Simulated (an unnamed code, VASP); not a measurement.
Sn3Cl: VASP beside the unnamed code

```
Sn Cl
1.0
     4.78447    0.00000    0.00000
     0.00000    4.78447    0.00000
     0.00000    0.00000    4.78447
Sn Cl
3 1
Direct
  0.00000 0.50000 0.50000
  0.50000 0.00000 0.50000
  0.50000 0.50000 0.00000
  0.00000 0.00000 0.00000
```

Alike in both runs: functional PBE; k mesh 10 × 10 × 10; occupations gaussian, width 0.1 eV; no spin polarisation.

The unnamed code relaxed the structure, and its values are those at the end. VASP's run is a single point on that final structure, the one shown.

|  | VASP | unnamed code |
| --- | --- | --- |
| version | VASP 6.6.1 | unnamed code |
| potentials or method | VASP PAW PBE potentials, release 64 (Sn_d, Cl) | scalar-relativistic, plane waves, PAW |
| plane-wave cutoff (eV) | 520 | 420 |
| valence electrons in the cell | 49 | 49 |

```tsv
	VASP	unnamed code	unnamed code less VASP
gap on the k mesh at the Fermi level (eV)	none	none	-
pressure (GPa)	-0.1	0.0	+0.06
```

A gap of «none» marks a metal or a gap that the smearing closes.

Run times:

|  | VASP | unnamed code |
| --- | --- | --- |
| wall time | not given | 18 s |
| run on | 1 core | 1 thread |
| processor | Intel Xeon Platinum 8259CL (Skylake/Cascade Lake) | Intel Xeon Platinum 8488C (Sapphire Rapids) |
| launch command | `mpirun -np 1 vasp_std > vasp.out` | `dft run input.yaml --threads 1 --pin off --max-ram 2560MiB --backend cpu --events-out ev --progress --plain --runs-dir out` |

Each run was timed once on a host shared with other jobs, which can slow it. The unnamed code's time covers its whole relaxation, of 2 steps. The unnamed code was a development build. These times show the scale of the cost.
